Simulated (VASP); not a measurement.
Wanted: the native input for a VASP 6.6.1 run.

```
Task                   : electric field gradients
Functional             : PBEsol
Potentials or basis    : VASP PAW PBE potentials, release 64 (Ag, Br)
Cutoff                 : 400 eV
k mesh                 : 7 × 7 × 7
Occupations            : fermi-dirac, width 0.02 eV
Spin                   : no spin polarisation
Dipole correction      : no
Further INCAR settings : ALGO = Normal; EDIFF = 1e-08; NBANDS = 16
```

The structure of AgBr lies in POSCAR:

```
AgBr
1.0
    0.0000000000      2.9437710000      2.8860500000
    2.9437710000      0.0000000000      2.8860500000
    2.9437710000      2.9437710000      0.0000000000
Ag Br
1 1
Direct
    0.5000000000      0.5000000000      0.5000000000
    0.0000000000      0.0000000000      0.0000000000
```

This cell differs from its parent crystal: equal xx and yy strain of +2 %.

The input as run:

INCAR

```
SYSTEM = AgBr
ALGO = Normal
EDIFF = 1E-8
ENCUT = 400
GGA = PS
GGA_COMPAT = .FALSE.
ISIF = 2
ISMEAR = -1
LASPH = .TRUE.
LCHARG = .FALSE.
LEFG = .TRUE.
LREAL = .FALSE.
LWAVE = .FALSE.
NBANDS = 16
NELM = 120
PREC = Accurate
SIGMA = 0.02
```

KPOINTS

```
k-points
0
G
  7 7 7
  0 0 0
```

Potentials or basis: VASP PAW PBE potentials, release 64 (Ag, Br).

The run is started by

```sh
$ cat potpaw_PBE.64/Ag/POTCAR potpaw_PBE.64/Br/POTCAR > POTCAR
$ mpirun -np 1 vasp_std > vasp.out
```

Results of the run:

```yaml
Pressure: -3.9 GPa
Band_gap_on_the_k_mesh: 0.54 eV (least direct gap 2.25 eV)
Largest_electric_field_gradient_by_atom: Ag -10.1; Br +20.6 V/Å²
```

Caveat: the cell differs from its parent crystal (equal xx and yy strain of +2 %); the cell stands under tension; semilocal functionals underestimate gaps, and a narrow one can read as zero; without QUAD_EFG the Cq values of the log hold for a quadrupole moment of 1 mb, not for the nuclei; the PAW data sets were made with another functional, which shifts forces and pressure a little.

Run time: 24 s on 1 thread of Intel Xeon 8259CL, with other jobs on the host, peak memory 0.16 GiB.
